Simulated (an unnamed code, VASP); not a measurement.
**Si8N: VASP beside the unnamed code**

File INCAR:

```
PREC = Accurate ; ENCUT = 520
EDIFF = 1E-6 ; ISMEAR = 0
SIGMA = 0.05 ; LREAL = F
LASPH = T ; NELM = 120
ALGO = Normal ; ISIF = 2
LWAVE = F ; LCHARG = F
LDIPOL = T ; IDIPOL = 3
DIPOL = 0.5 0.5 0.297 ; GGA = PE
NBANDS = 52 ; GGA_COMPAT = F
NELMDL = -8
```

Contents of KPOINTS:

```
regular mesh
0
Gamma
  4 4 1
```

The input POSCAR:

```
Si8N
1.0
    7.7021642883      0.0000000000      0.0000000000
    0.0000000000      6.3646813592      0.0000000000
    0.0000000000      0.0000000000     22.2525434180
Si N
16 2
Direct
    0.0000000000      0.9370679227      0.1797547330
    0.5000000000      0.9370679227      0.1797547330
    0.0000000000      0.5629320773      0.1797547330
    0.5000000000      0.5629320773      0.1797547330
    0.2500000000      0.4370679227      0.2297135909
    0.7500000000      0.4370679227      0.2297135909
    0.2500000000      0.0629320773      0.2297135909
    0.7500000000      0.0629320773      0.2297135909
    0.2500000000      0.9333044641      0.3302593493
    0.7500000000      0.9333044641      0.3302593493
    0.2500000000      0.5666955359      0.3302593493
    0.7500000000      0.5666955359      0.3302593493
    0.0000000000      0.4259907503      0.3708584346
    0.5000000000      0.4259907503      0.3708584346
    0.0000000000      0.0740092497      0.3708584346
    0.5000000000      0.0740092497      0.3708584346
    0.0000000000      0.2229169550      0.4499505171
    0.0000000000      0.6290645457      0.4499505171
```

Input for the unnamed code:

```yaml
crystal:
  lattice:
    - [7.7021642883, 0.0, 0.0]
    - [0.0, 6.3646813592, 0.0]
    - [0.0, 0.0, 22.252543418]
  atoms:
    - { symbol: Si, position: [0.0, 0.9370679227, 0.179754733] }
    - { symbol: Si, position: [0.5, 0.9370679227, 0.179754733] }
    - { symbol: Si, position: [0.0, 0.5629320773, 0.179754733] }
    - { symbol: Si, position: [0.5, 0.5629320773, 0.179754733] }
    - { symbol: Si, position: [0.25, 0.4370679227, 0.2297135909] }
    - { symbol: Si, position: [0.75, 0.4370679227, 0.2297135909] }
    - { symbol: Si, position: [0.25, 0.0629320773, 0.2297135909] }
    - { symbol: Si, position: [0.75, 0.0629320773, 0.2297135909] }
    - { symbol: Si, position: [0.25, 0.9333044641, 0.3302593493] }
    - { symbol: Si, position: [0.75, 0.9333044641, 0.3302593493] }
    - { symbol: Si, position: [0.25, 0.5666955359, 0.3302593493] }
    - { symbol: Si, position: [0.75, 0.5666955359, 0.3302593493] }
    - { symbol: Si, position: [0.0, 0.4259907503, 0.3708584346] }
    - { symbol: Si, position: [0.5, 0.4259907503, 0.3708584346] }
    - { symbol: Si, position: [0.0, 0.0740092497, 0.3708584346] }
    - { symbol: Si, position: [0.5, 0.0740092497, 0.3708584346] }
    - { symbol: "N", position: [0.0, 0.222916955, 0.4499505171] }
    - { symbol: "N", position: [0.0, 0.6290645457, 0.4499505171] }
basis:
  ecutwfc: 420
kpoints:
  mp_grid: { grid: [4, 4, 1] }
hamiltonian:
  xc: pbe
  pseudopotentials: { kind: paw, paw: { folder: soft_1 } }
scf:
  occupations: { method: gaussian, width: 0.05 }
output:
  forces: true
  eigenvalues: true
efield:
  axis: 3
  dipole_correction: true
  ramp_width: 0.04
```

Alike in both runs: task single point; functional PBE; k mesh 4 × 4 × 1; occupations gaussian, width 0.05 eV; no spin polarisation.

|  | VASP | unnamed code |
| --- | --- | --- |
| version | VASP 6.6.1 | unnamed code |
| potentials or method | VASP PAW PBE potentials, release 64 (Si, N) | scalar-relativistic, plane waves, PAW |
| plane-wave cutoff (eV) | 520 | 420 |
| valence electrons in the cell | 74 | 74 |

VASP gave:

```
gap on the k mesh at the Fermi level (eV) : none
rms of the force components (eV/Å)        : 1.134
```

Q: Estimate the unnamed code's values.

A: gap on the k mesh at the Fermi level (eV): none; rms of the force components (eV/Å): 1.139.

Atom by atom the forces differ by 0.005 eV/Å (rms over components). A gap of «none» marks a metal or a gap that the smearing closes. The functional is the same, so the differences come from potentials, cutoffs and numerics.

Cost of the runs:

- unnamed code: 50 s of wall time on 1 thread of an Arm Neoverse V2, started by `dft run input.yaml --threads 1 --pin off --max-ram 3072MiB --backend cpu --events-out ev --progress --plain --runs-dir out`.

Each time is that of a single run on a shared host, so it is rough. A run may also have computed things that aren't shown. The unnamed code was a development build.
